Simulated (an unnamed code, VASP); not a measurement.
## CrO2 in VASP and in the unnamed code

```
Cr O
1.0
     4.39235    0.00000    0.00000
     0.00000    4.39235    0.00000
     0.00000    0.00000    2.88766
Cr O
2 4
Direct
  0.00000 0.00000 0.00000
  0.50000 0.50000 0.50000
  0.30330 0.30330 0.00000
  0.19670 0.80330 0.50000
  0.69670 0.69670 0.00000
  0.80330 0.19670 0.50000
```

Alike in both runs: functional PBEsol; k mesh 8 × 8 × 12; occupations gaussian, width 0.1 eV; collinear spin.

The unnamed code relaxed the structure, and its values are those at the end. VASP's run is a single point on that final structure, the one shown.

|  | VASP | unnamed code |
| --- | --- | --- |
| version | VASP 6.6.1 | unnamed code |
| potentials or method | VASP PAW PBE potentials, release 64 (Cr_pv, O) | scalar-relativistic, plane waves, PAW |
| plane-wave cutoff (eV) | 600 | 420 |
| valence electrons in the cell | 48 | 52 |

```tsv
	VASP	unnamed code	unnamed code less VASP
gap on the k mesh at the Fermi level (eV)	none	none	-
pressure (GPa)	0.2	0.0	-0.22
rms of the force components (eV/Å)	0.009	0.000	-0.0091
net moment per atom (μB)	0.67	0.67	0.000
size of the moment on the site where the two differ most (μB)	2.06	1.70	-0.363
```

VASP's potentials were made for PBE, not for PBEsol. Site moments also hang on the region over which each program counts them. A gap of «none» marks a metal or a gap that the smearing closes. VASP's potentials hold 48 valence electrons a cell and the unnamed code's 52, so a difference there can come from the potentials and not from the codes.

Time and hardware:

- unnamed code: 6.7 min of wall time on 1 thread of an Intel Xeon at 2.5 GHz (Skylake/Cascade Lake), started by `dft run input.yaml --threads 1 --pin off --max-ram 3072MiB --backend cpu --events-out ev --progress --plain --runs-dir out`.

Each run was timed once on a host shared with other jobs, which can slow it. The unnamed code's time covers its whole relaxation, of 8 steps. The unnamed code was a development build.
